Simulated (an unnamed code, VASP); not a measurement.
## Two plane-wave programs on B4Ru

```
B Ru
1.0
     3.55228   -1.44009   -0.00115
     3.55228    1.44009   -0.00115
    -0.01713    0.00000    3.98348
B Ru
4 1
Direct
  0.84920 0.84920 0.48334
  0.29521 0.29521 0.19369
  0.70479 0.70479 0.80631
  0.15080 0.15080 0.51666
  0.00000 0.00000 0.00000
```

Change from the starting cell: the structure that the rattled cell fell into.

Alike in both runs: functional PBE; k mesh 14 × 14 × 10; occupations gaussian, width 0.1 eV; no spin polarisation.

The unnamed code relaxed the structure, and its values are those at the end. VASP's run is a single point on that final structure, the one shown.

|  | VASP | unnamed code |
| --- | --- | --- |
| version | VASP 6.6.1 | unnamed code |
| potentials or method | VASP PAW PBE potentials, release 64 (B, Ru_pv) | scalar-relativistic, plane waves, PAW |
| plane-wave cutoff (eV) | 520 | 420 |
| valence electrons in the cell | 26 | 28 |

|  | VASP | unnamed code | unnamed code less VASP |
| --- | --- | --- | --- |
| gap on the k mesh at the Fermi level (eV) | none | none | - |
| pressure (GPa) | 0.0 | 0.0 | +0.01 |
| rms of the force components (eV/Å) | 0.008 | 0.001 | -0.0072 |

A gap of «none» marks a metal or a gap that the smearing closes. With one functional, cell and mesh, what is left measures potentials, basis and numerics. VASP's potentials hold 26 valence electrons a cell and the unnamed code's 28, so a difference there can come from the potentials and not from the codes.

Run times:

|  | unnamed code | VASP |
| --- | --- | --- |
| wall time | 5.2 min | not given |
| run on | 1 thread | 1 core |
| processor | Intel Xeon at 2.5 GHz (Skylake/Cascade Lake) | Intel Xeon Platinum 8488C (Sapphire Rapids) |
| launch command | `dft run input.yaml --threads 1 --pin off --max-ram 2560MiB --backend cpu --events-out ev --progress --plain --runs-dir out` | `mpirun -np 1 vasp_std > vasp.out` |

Each run was timed once on a host shared with other jobs, which can slow it. The unnamed code's time covers its whole relaxation, of 6 steps. The unnamed code was a development build. These times show the scale of the cost.
